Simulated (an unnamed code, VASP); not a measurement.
## InP: VASP beside the unnamed code

```xyz
4
Lattice="4.2025 0.0000 0.0000 -2.1012 3.6395 0.0000 0.0000 0.0000 18.5081" Properties=species:S:1:pos:R:3 pbc="T T T"
In    0.0000    2.4263    5.0040
In   -2.1012    5.2570    9.5681
P     2.1012    1.2132    4.5000
P     0.0000    4.0438    9.0640
```

Alike in both runs: task single point; functional PBE; dispersion D3(BJ); k mesh 9 × 9 × 1; occupations gaussian, width 0.05 eV; no spin polarisation.

|  | VASP | unnamed code |
| --- | --- | --- |
| version | VASP 6.6.1 | unnamed code |
| potentials or method | VASP PAW PBE potentials, release 64 (In_d, P), cutoff 400 eV | scalar-relativistic, plane waves, PAW |
| valence electrons in the cell | 36 | 36 |

|  | VASP | unnamed code | unnamed code less VASP |
| --- | --- | --- | --- |
| gap on the k mesh at the Fermi level (eV) | 0.16 | 0.15 | -0.014 |
| least direct gap on the mesh (eV) | 0.36 | 0.36 | -0.001 |
| rms of the force components (eV/Å) | 0.036 | 0.037 | +0.0007 |

Time and hardware:

- unnamed code: 23 s of wall time on 1 thread of an Arm Neoverse N1, started by `dft run input.yaml --threads 1 --pin off --max-ram 3072MiB --backend cpu --events-out ev --progress --plain --runs-dir out`.

Each time is that of a single run on a host shared with other jobs, which can slow it. A time includes anything else that the run computed. The unnamed code was a development build. These times show the scale of the cost.
